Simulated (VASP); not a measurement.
# ZrSc3F2 (P4mm) in VASP: relaxation of cell and atoms with PBE

Aim: the relaxation of cell and atoms of ZrSc3F2 with PBE.

All numbers are computed with VASP 6.6.1; they aren't measurements. Logs are shortened: lines on timing, memory, paths and dates and some standing lists are left out, and cuts for length are marked.

### Step 1. The cell of the first run

The structure is tetragonal, space group P4mm (No. 99). Conventional cell: a = 4.504 Å, b = 4.504 Å, c = 5.593 Å, α = 90.00°, β = 90.00°, γ = 90.00°. Zr (site symmetry 4mm) has 10 Sc at 2.69 to 3.67 Å and 8 F at 3.52 to 3.66 Å within 3.7 Å. Sc (site symmetry 4mm) has 2 Sc at 2.46 to 3.14 Å and 4 F at 3.19 Å and 4 Zr at 3.25 Å within 3.3 Å. Within 3.0 Å of Sc (site symmetry 4mm) lie 4 F at 2.25 Å and 2 Zr at 2.69 to 2.90 Å. Sc (site symmetry 4mm) has 4 F at 2.41 Å and 6 Sc at 2.46 to 3.30 Å within 3.3 Å. Within 3.0 Å of F (site symmetry 2mm) lie 4 Sc at 2.25 to 2.41 Å.

The cell was generated, and may not be a known phase.

### Step 2. Relaxation of cell and atoms, PBE

Input file INCAR:

```
SYSTEM = ZrSc3F2
ALGO = Normal
EDIFF = 1E-7
EDIFFG = -0.04
ENCUT = 1350
GGA = PE
GGA_COMPAT = .FALSE.
IBRION = 2
ISIF = 3
ISMEAR = 0
LASPH = .TRUE.
LCHARG = .FALSE.
LREAL = .FALSE.
LWAVE = .FALSE.
NELM = 120
NELMIN = 4
NSW = 90
PREC = Accurate
SIGMA = 0.1
```

Input file KPOINTS:

```
k-points
0
G
  4 4 4
  0 0 0
```

Input file POSCAR:

```
ZrSc3F2
1.0
    4.5040764300      0.0000000000      0.0000000000
    0.0000000000      4.5040764300      0.0000000000
    0.0000000000      0.0000000000      5.5933880800
Zr Sc F
1 3 2
Direct
    0.0000000000      0.0000000000      0.0356883900
    0.5000000000      0.5000000000      0.1475509300
    0.0000000000      0.0000000000      0.5540418100
    0.5000000000      0.5000000000      0.7081385600
    0.5000000000      0.0000000000      0.5524380600
    0.0000000000      0.5000000000      0.5524380600
```

Potentials or basis: VASP PAW PBE potentials, release 64 (Zr_sv, Sc_sv, F_h).

The run is started by

```bash
cat potpaw_PBE.64/Zr_sv/POTCAR potpaw_PBE.64/Sc_sv/POTCAR potpaw_PBE.64/F_h/POTCAR > POTCAR
mpirun -np 1 vasp_std > vasp.out
```

OUTCAR:

```text
SYSTEM = ZrSc3F2
   EDIFF = 1E-7
   EDIFFG = -0.04
   ENCUT = 1350
   GGA = PE
   IBRION = 2
   ISIF = 3
   ISMEAR = 0
   LASPH = .TRUE.
   LREAL = .FALSE.
   NELM = 120
   NELMIN = 4
   NSW = 90
   PREC = Accurate

 ion  position               nearest neighbor table
   1  0.000  0.000  0.036-   3 2.69   3 2.90   2 3.25   2 3.25   2 3.25   2 3.25
   2  0.500  0.500  0.148-   4 2.46   4 3.14   1 3.25   1 3.25   1 3.25   1 3.25
   3  0.000  0.000  0.554-   5 2.25   6 2.25   6 2.25   5 2.25   1 2.69   1 2.90   4 3.30   4 3.30
                             4 3.30   4 3.30
   4  0.500  0.500  0.708-   5 2.41   6 2.41   5 2.41   6 2.41   2 2.46   2 3.14   3 3.30   3 3.30
                             3 3.30   3 3.30
   5  0.500  0.000  0.552-   3 2.25   3 2.25   4 2.41   4 2.41
   6  0.000  0.500  0.552-   3 2.25   3 2.25   4 2.41   4 2.41

  LATTYP: Found a simple tetragonal cell.
 ALAT       =     4.5040764300
 C/A-ratio  =     1.2418501699

  Lattice vectors:

 A1 = (   4.5040764300,   0.0000000000,   0.0000000000)
 A2 = (   0.0000000000,   4.5040764300,   0.0000000000)
 A3 = (   0.0000000000,   0.0000000000,   5.5933880800)

Analysis of symmetry for initial positions (statically):
=====================================================================
 Subroutine PRICEL returns:
 Original cell was already a primitive cell.

 Routine SETGRP: Setting up the symmetry group for a
 simple tetragonal supercell.

 Subroutine GETGRP returns: Found  8 space group operations
 (whereof  8 operations were pure point group operations)
 out of a pool of 16 trial point group operations.

The static configuration has the point symmetry C_4v.

Analysis of symmetry for dynamics (positions and initial velocities):
=====================================================================
 Subroutine PRICEL returns:
 Original cell was already a primitive cell.

 Routine SETGRP: Setting up the symmetry group for a
 simple tetragonal supercell.

 Subroutine GETGRP returns: Found  8 space group operations
 (whereof  8 operations were pure point group operations)
 out of a pool of 16 trial point group operations.

The dynamic configuration has the point symmetry C_4v.

 Subroutine INISYM returns: Found  8 space group operations
 (whereof  8 operations are pure point group operations),
 and found     1 'primitive' translations

----------------------------------------------------------------------------------------

                                     Primitive cell

  volume of cell :     113.4714

  direct lattice vectors                    reciprocal lattice vectors
     4.504076430  0.000000000  0.000000000     0.222021099  0.000000000  0.000000000
     0.000000000  4.504076430  0.000000000     0.000000000  0.222021099  0.000000000
     0.000000000  0.000000000  5.593388080     0.000000000  0.000000000  0.178782517

  length of vectors
     4.504076430  4.504076430  5.593388080     0.222021099  0.222021099  0.178782517

  position of ions in fractional coordinates (direct lattice)
     0.000000000  0.000000000  0.035688390
     0.500000000  0.500000000  0.147550930
     0.000000000  0.000000000  0.554041810
     0.500000000  0.500000000  0.708138560
     0.500000000  0.000000000  0.552438060
     0.000000000  0.500000000  0.552438060

  ion indices of the primitive-cell ions
   primitive index   ion index
                 1           1
                 2           2
                 3           3
                 4           4
                 5           5
                 6           6

----------------------------------------------------------------------------------------

 KPOINTS: k-points

Automatic generation of k-mesh.
 Grid dimensions read from file:
 generate k-points for:    4    4    4

 Generating k-lattice:

  Cartesian coordinates                     Fractional coordinates (reciprocal lattice)
     0.055505275  0.000000000  0.000000000     0.250000000  0.000000000  0.000000000
     0.000000000  0.055505275  0.000000000     0.000000000  0.250000000  0.000000000
     0.000000000  0.000000000  0.044695629     0.000000000  0.000000000  0.250000000

  Length of vectors
     0.055505275  0.055505275  0.044695629

  Shift w.r.t. Gamma in fractional coordinates (k-lattice)
     0.000000000  0.000000000  0.000000000

 Subroutine IBZKPT returns following result:
 ===========================================

 Found     18 irreducible k-points:

 Following reciprocal coordinates:
            Coordinates               Weight
  0.000000  0.000000  0.000000      1.000000
  0.250000  0.000000  0.000000      4.000000
  0.500000  0.000000  0.000000      2.000000
  0.250000  0.250000  0.000000      4.000000
  0.500000  0.250000  0.000000      4.000000
  0.500000  0.500000  0.000000      1.000000
[... 10 lines left out ...]
  0.500000  0.250000  0.500000      4.000000
  0.500000  0.500000  0.500000      1.000000
   k-points           NKPTS =     18   k-points in BZ     NKDIM =     18   number of bands    NBANDS=     35
   number of dos      NEDOS =    301   number of ions     NIONS =      6
   total plane-waves  NPLWV = 204120
   dimension x,y,z NGX =    54 NGY =   54 NGZ =   70
   dimension x,y,z NGXF=   108 NGYF=  108 NGZF=  140
   ions per type =               1   3   2
   NGX,Y,Z   is equivalent  to a cutoff of  19.93, 19.93, 20.81 a.u.
   NGXF,Y,Z  is equivalent  to a cutoff of  39.86, 39.86, 41.61 a.u.
 SYSTEM =  ZrSc3F2
   PREC   = accura    normal or accurate (medium, high low for compatibility)
   ISTART =      0    job   : 0-new  1-cont  2-samecut
   ICHARG =      2    charge: 1-file 2-atom 10-const
   ISPIN  =      1    spin polarized calculation?
   LNONCOLLINEAR =      F non collinear calculations
   LSORBIT =      F    spin-orbit coupling
   LASPH  =      T    aspherical Exc in radial PAW
   ENCUT  = 1350.0 eV  99.22 Ry    9.96 a.u.  13.49 13.49 16.76*2*pi/ulx,y,z
   NELM   =    120;   NELMIN=  4; NELMDL= -5     # of ELM steps
   EDIFF  = 0.1E-06   stopping-criterion for ELM
   LREAL  =      F    real-space projection
   EDIFFG = -.4E-01   stopping-criterion for IOM
   NSW    =     90    number of steps for IOM
   IBRION =      2    ionic relax: 0-MD 1-quasi-New 2-CG
   NFREE  =      1    steps in history (QN), initial steepest desc. (CG)
   ISIF   =      3    stress and relaxation
   ISYM   =      2    0-nonsym 1-usesym 2-fastsym
   POTIM  = 0.5000    time-step for ionic-motion
   TEBEG  =    0.0;   TEEND  =   0.0 temperature during run
   PSTRESS=    0.0 pullay stress
   NELECT =      59.0000    total number of electrons
   NUPDOWN=      -1.0000    fix difference up-down
   EMIN   =  10.00;   EMAX   =-10.00  energy-range for DOS
   EFERMI =   0.00;   METHOD = LEGACY
   ISMEAR =     0;   SIGMA  =   0.10  broadening in eV -4-tet -1-fermi 0-gaus
   EFERMI_NEDOS =   21; number of points for ismear=-14 and -15
   IALGO  =     38    algorithm
   IMIX   =      4    mixing-type and parameters
     AMIX     =   0.40;   BMIX     =  1.00
     AMIX_MAG =   1.60;   BMIX_MAG =  1.00
  volume/ion in A,a.u.               =      18.91       127.62
  Fermi-wavevector in a.u.,A,eV,Ry     =   1.316427  2.487686 23.578614  1.732979
  Thomas-Fermi vector in A             =   2.446540
   LORBIT       =      0    0 simple, 1 ext, 2 COOP (PROOUT), +10 PAW based schemes
   GGA     = PE    functional components
   LHFCALC =     F    Hartree Fock is set to
   AEXX    =    0.0000 exact exchange contribution
   IVDW    =     0    specifies the selected vdW correction
   LEPSILON=     F    determine dielectric tensor
   LRPA    =     F    only Hartree local field effects (RPA)
 conjugate gradient relaxation of ions
 non-spin polarized calculation
 Gauss-broadening in eV      SIGMA  =   0.10
  energy-cutoff  :     1350.00
  volume of cell :      113.47
 maximum number of plane-waves:     12818
 NGX is ok and might be reduce to    54

--------------------------------------- Ionic step        1  -------------------------------------------

 number of electron      59.0000000 magnetization

 Free energy of the ion-electron system (eV)
  ---------------------------------------------------
  ext. energy  EPLUGINS =         0.00000000
  ---------------------------------------------------
  free energy    TOTEN  =       -36.17994326 eV

  energy without entropy =      -36.13300834  energy(sigma->0) =      -36.15647580

------------------------ aborting loop because EDIFF is reached ----------------------------------------

  FORCE on cell =-STRESS in cart. coord.  units (eV):
  Direction    XX          YY          ZZ          XY          YZ          ZX
  --------------------------------------------------------------------------------------
  -------------------------------------------------------------------------------------
  Total       -5.1798299     -5.1798299     11.5163727      0.0000000      0.0000000      0.0000000
  in kB      -73.1374182    -73.1374182    162.6072255      0.0000000      0.0000000      0.0000000
  external PRESSURE =       5.4441297 kB  Pullay stress =       0.0000000 kB
[... 101 lines left out ...]
  FREE ENERGIE OF THE ION-ELECTRON SYSTEM (eV)
  ---------------------------------------------------
  free  energy   TOTEN  =       -37.5763943717 eV

  energy  without entropy=      -37.5206360315  energy(sigma->0) =      -37.54851520

 E-fermi :   4.4129     XC(G=0):  -9.4564

 val. band max:        4.4078182047   @ k =   0.2500   0.0000   0.2500
 cond. band min:       4.4144175256   @ k =   0.2500   0.2500   0.0000
 fundamental gap:      0.0065993210
 Fermi energy:         4.4128606308

 k-point     1 :       0.0000    0.0000    0.0000
  band No.  band energies     occupation
      1     -46.8704      2.00000
      2     -45.8667      2.00000
      3     -45.3881      2.00000
      4     -44.5369      2.00000
      5     -25.6854      2.00000
      6     -25.6854      2.00000
[... 673 lines left out ...]
     34       5.6144      0.00000
     35       5.8252      0.00000

 E-fermi :   5.1974     XC(G=0):  -9.9148

 val. band max:        5.1769701641   @ k =   0.5000   0.0000   0.0000
 cond. band min:       5.2026054847   @ k =   0.2500   0.0000   0.2500
 fundamental gap:      0.0256353206
 Fermi energy:         5.1973874750

 k-point     1 :       0.0000    0.0000    0.0000
  band No.  band energies     occupation
      1     -46.0280      2.00000
      2     -44.7433      2.00000
      3     -44.2626      2.00000
      4     -43.3341      2.00000
      5     -24.8973      2.00000
      6     -24.8973      2.00000
[... 673 lines left out ...]
     34       6.4599      0.00000
     35       6.9340      0.00000

[... ionic steps 4 to 39 ...]

--------------------------------------- Ionic step       40  -------------------------------------------

 number of electron      59.0000010 magnetization

------------------------ aborting loop because EDIFF is reached ----------------------------------------
[... 75 lines left out ...]
--------------------------------------- Ionic step       42  -------------------------------------------

 number of electron      59.0000011 magnetization

 Free energy of the ion-electron system (eV)
  ---------------------------------------------------
  ext. energy  EPLUGINS =         0.00000000
  ---------------------------------------------------
  free energy    TOTEN  =       -40.01264925 eV

  energy without entropy =      -39.98263494  energy(sigma->0) =      -39.99764210

 E-fermi :   5.6371     XC(G=0): -10.3392

 val. band max:        5.6337726905   @ k =   0.5000   0.0000   0.2500
 cond. band min:       5.6676697931   @ k =   0.5000   0.0000   0.5000
 fundamental gap:      0.0338971026
 Fermi energy:         5.6370696452

 k-point     1 :       0.0000    0.0000    0.0000
  band No.  band energies     occupation
      1     -44.9454      2.00000
      2     -44.7733      2.00000
      3     -43.2909      2.00000
      4     -42.7046      2.00000
      5     -23.6462      2.00000
      6     -23.6056      2.00000
[... 706 lines left out ...]
  FREE ENERGIE OF THE ION-ELECTRON SYSTEM (eV)
  ---------------------------------------------------
  free  energy   TOTEN  =       -40.0126492549 eV

  energy  without entropy=      -39.9826349385  energy(sigma->0) =      -39.99764210

 reached required accuracy - stopping structural energy minimisation
```

It took 1.9 h on 1 thread of AMD EPYC 9R45 (Zen 5), shared host; peak memory 0.7 GiB.

Results:

| Item | Value |
| --- | --- |
| Free energy | -40.0126 eV |
| Relaxed volume | 18.16 Å³/atom |
| Relaxed cell | a = 3.711 Å, b = 3.711 Å, c = 7.909 Å, α = 90.00°, β = 90.00°, γ = 90.00° |
| Space group after relaxing (to 0.1 Å) | P4mm (No. 99) |
| Energy gained by relaxing | 638.8 meV/atom |
| Ionic steps | 42 |
| Pressure after relaxing | 0.0 GPa |
| Largest force after relaxing | 0.018 eV/Å |
| Band gap on the k mesh | zero (an odd number of electrons rules out a gap without spin polarisation) |

Forces in eV/Å, atoms in the order of the input:
```
Zr   0.000  0.000 -0.012
Sc   0.000  0.000  0.009
Sc   0.000  0.000 -0.018
Sc   0.000  0.000  0.002
F    0.000  0.000  0.009
F    0.000  0.000  0.009
```

The path:
```tsv
step	energy change (eV)	largest force (eV/Å)	pressure (GPa)	volume (Å³)
1	0.0000	1.6396	0.54	113.47
3	-1.3965	1.9659	1.99	113.39
5	-1.7383	1.8949	-0.46	118.40
7	-1.8445	0.4093	-10.73	151.89
9	-2.5460	1.0680	-5.67	132.58
11	-2.8815	0.6408	-2.19	128.32
13	-2.9239	0.7739	-1.60	126.47
15	-2.9609	1.6023	3.70	115.22
17	-3.0346	1.3684	1.30	118.79
19	-3.2808	1.2562	1.14	112.63
21	-3.4162	0.6857	0.18	112.72
23	-3.7641	0.3245	-1.14	113.10
25	-3.7922	0.1852	0.37	110.31
27	-3.8003	0.1435	0.24	110.35
29	-3.8093	0.1790	-0.12	110.57
31	-3.8207	0.1542	0.29	109.56
33	-3.8224	0.1413	0.75	108.64
35	-3.8287	0.0951	0.53	108.48
37	-3.8303	0.0911	0.47	108.37
39	-3.8317	0.0754	0.18	108.76
41	-3.8324	0.0468	-0.12	109.10
42	-3.8327	0.0181	-0.01	108.95
```

Final structure:
```xyz
6
Lattice="3.7115 0.0000 0.0000 0.0000 3.7115 0.0000 0.0000 0.0000 7.9095" Properties=species:S:1:pos:R:3 pbc="T T T"
Zr    0.0000    0.0000    0.1317
Sc    1.8557    1.8557    1.3572
Sc    0.0000    0.0000    3.3263
Sc    1.8557    1.8557    6.0841
F     1.8557    0.0000    4.6361
F     0.0000    1.8557    4.6361
```

Caveat: a cell axis changed by over 15 % at a fixed basis, so the end point is rough.

The gap in the log of VASP goes by the Fermi energy; the results here count the filled bands.